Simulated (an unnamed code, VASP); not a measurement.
ZrS2 in VASP and in the unnamed code

File INCAR:

```
PREC = Accurate
ENCUT = 400
EDIFF = 1E-6
ISMEAR = 0
SIGMA = 0.05
LREAL = False
LASPH = True
NELM = 120
ALGO = Normal
ISIF = 2
LWAVE = False
LCHARG = False
LDIPOL = True
IDIPOL = 3
DIPOL = 0.5 0.5 0.392
GGA = PE
IVDW = 12
NBANDS = 33
GGA_COMPAT = False
NELMDL = -8
```

Contents of KPOINTS:

```
Automatic mesh
0
Gamma
  9 9 1
```

The input POSCAR:

```
ZrS2
1.0
    3.6492441831      0.0000000000      0.0000000000
   -1.8246220916      3.1603381672      0.0000000000
    0.0000000000      0.0000000000     23.3346168787
Zr S
2 4
Direct
    0.0000000000      0.0000000000      0.2553568482
   -0.3333333333      0.8333333333      0.5277979374
    0.3333333333      0.6666666667      0.3178671618
    0.6666666667      0.3333333333      0.1928465345
    0.0000000000      1.5000000000      0.5903082511
    0.3333333333      1.1666666667      0.4652876238
```

Input for the unnamed code:

```yaml
crystal:
  lattice:
    - [3.6492441831, 0.0, 0.0]
    - [-1.8246220916, 3.1603381672, 0.0]
    - [0.0, 0.0, 23.3346168787]
  atoms:
    - { symbol: Zr, position: [0.0, 0.0, 0.2553568482] }
    - { symbol: S, position: [0.3333333333, 0.6666666667, 0.3178671618] }
    - { symbol: S, position: [0.6666666667, 0.3333333333, 0.1928465345] }
    - { symbol: Zr, position: [-0.3333333333, 0.8333333333, 0.5277979374] }
    - { symbol: S, position: [0.0, 1.5, 0.5903082511] }
    - { symbol: S, position: [0.3333333333, 1.1666666667, 0.4652876238] }
basis:
  ecutwfc: 420
kpoints:
  mp_grid: { grid: [9, 9, 1] }
hamiltonian:
  xc: pbe
  pseudopotentials: { kind: paw, paw: { folder: soft_1 } }
  dispersion: d3bj
scf:
  occupations: { method: gaussian, width: 0.05 }
output:
  forces: true
  eigenvalues: true
efield:
  axis: 3
  dipole_correction: true
  ramp_width: 0.04
```

Alike in both runs: task single point; functional PBE; dispersion D3(BJ); k mesh 9 × 9 × 1; occupations gaussian, width 0.05 eV; no spin polarisation.

|  | VASP | unnamed code |
| --- | --- | --- |
| version | VASP 6.6.1 | unnamed code |
| potentials or method | VASP PAW PBE potentials, release 64 (Zr_sv, S) | scalar-relativistic, plane waves, PAW |
| plane-wave cutoff (eV) | 400 | 420 |
| valence electrons in the cell | 48 | 48 |

The unnamed code gave:

| Quantity | Value |
| --- | --- |
| gap on the k mesh at the Fermi level (eV) | 1.04 |
| least direct gap on the mesh (eV) | 1.66 |
| rms of the force components (eV/Å) | 0.024 |

**Question.** What did VASP give for the same quantities?

**Answer.** gap on the k mesh at the Fermi level (eV): 1.04; least direct gap on the mesh (eV): 1.66; rms of the force components (eV/Å): 0.025.

How long it took:

|  | VASP | unnamed code |
| --- | --- | --- |
| wall time | not given | 42 s |
| run on | 1 core | 1 thread |
| processor | Intel Xeon 8259CL | Arm Neoverse N1 |
| launch command | `mpirun -np 1 vasp_std > vasp.out` | `dft run input.yaml --threads 1 --pin off --max-ram 3072MiB --backend cpu --events-out ev --progress --plain --runs-dir out` |

Each run was timed once on a host shared with other jobs, which can slow it. A time includes anything else that the run computed. The unnamed code was a development build. These times show the scale of the cost.
